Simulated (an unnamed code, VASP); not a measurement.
Y2Si2F in VASP and in the unnamed code

Contents of INCAR:

```
PREC = Accurate ; ENCUT = 600
EDIFF = 1E-6 ; ISMEAR = 0
SIGMA = 0.1 ; LREAL = False
LASPH = True ; NELM = 100
ALGO = Normal ; ISIF = 3
LWAVE = False ; LCHARG = False
GGA = PE ; IBRION = 2
NSW = 90 ; EDIFFG = -0.04
```

Contents of KPOINTS:

```
Automatic mesh
0
Gamma
  6 6 4
```

Contents of POSCAR:

```
Y2Si2F
1.0
    5.0317232900      0.0000000000      0.0000000000
   -2.5158616500      4.3576001900      0.0000000000
    0.0000000000      0.0000000000      4.7503779600
Y Si F
2 2 1
Direct
    0.3333333300      0.6666666700      0.0000000000
    0.6666666700      0.3333333300      0.0000000000
    0.0000000000      0.0000000000      0.3015366800
    0.0000000000      0.0000000000      0.6984633200
    0.0000000000      0.0000000000      0.0000000000
```

Input for the unnamed code:

```yaml
crystal:
  lattice:
    - [5.03172329, 0.0, 0.0]
    - [-2.51586165, 4.35760019, 0.0]
    - [0.0, 0.0, 4.75037796]
  atoms:
    - { symbol: "Y", position: [0.33333333, 0.66666667, 0.0] }
    - { symbol: "Y", position: [0.66666667, 0.33333333, 0.0] }
    - { symbol: Si, position: [0.0, 0.0, 0.30153668] }
    - { symbol: Si, position: [0.0, 0.0, 0.69846332] }
    - { symbol: F, position: [0.0, 0.0, 0.0] }
basis:
  ecutwfc: 420
kpoints:
  mp_grid: { grid: [6, 6, 4] }
hamiltonian:
  xc: pbe
scf:
  occupations: { method: gaussian, width: 0.1 }
  lower_state_search: "off"
output:
  forces: true
  stress: true
  eigenvalues: true
relax:
  adjacent_minimum: "off"
  f_tol: 0.04
  max_steps: 70
  cell: { stress_tol: 0.4 }
```

Alike in both runs: task relaxation of cell and atoms; functional PBE; k mesh 6 × 6 × 4; occupations gaussian, width 0.1 eV; no spin polarisation.

|  | VASP | unnamed code |
| --- | --- | --- |
| version | VASP 6.6.1 | unnamed code |
| potentials or method | VASP PAW PBE potentials, release 64 (Y_sv, Si, F), cutoff 600 eV | scalar-relativistic, plane waves, PAW |
| valence electrons in the cell | 37 | 37 |

|  | VASP | unnamed code | unnamed code less VASP |
| --- | --- | --- | --- |
| gap on the k mesh at the Fermi level, each at its own relaxed structure (eV) | none | none | - |
| relaxed volume (Å³/atom) | 28.87 | 29.14 | +0.273 |
| relaxed cell length with the largest relative difference (Å) | 6.132 | 6.180 | +0.0483 |

A gap of «none» marks a metal or a gap that the smearing closes.

Noted on VASP's run: the volume moved by over 15 %.

How long it took:

- unnamed code: 22 s of wall time on 1 thread of an AMD EPYC 9R45 (Zen 5), started by `dft run input.yaml --threads 1 --pin off --max-ram 2560MiB --backend cpu --events-out ev --progress --plain --runs-dir out`.

Each time is that of a single run on a host shared with other jobs, which can slow it. The unnamed code's time covers its whole relaxation, of 12 steps. The unnamed code was a development build. These times show the scale of the cost.
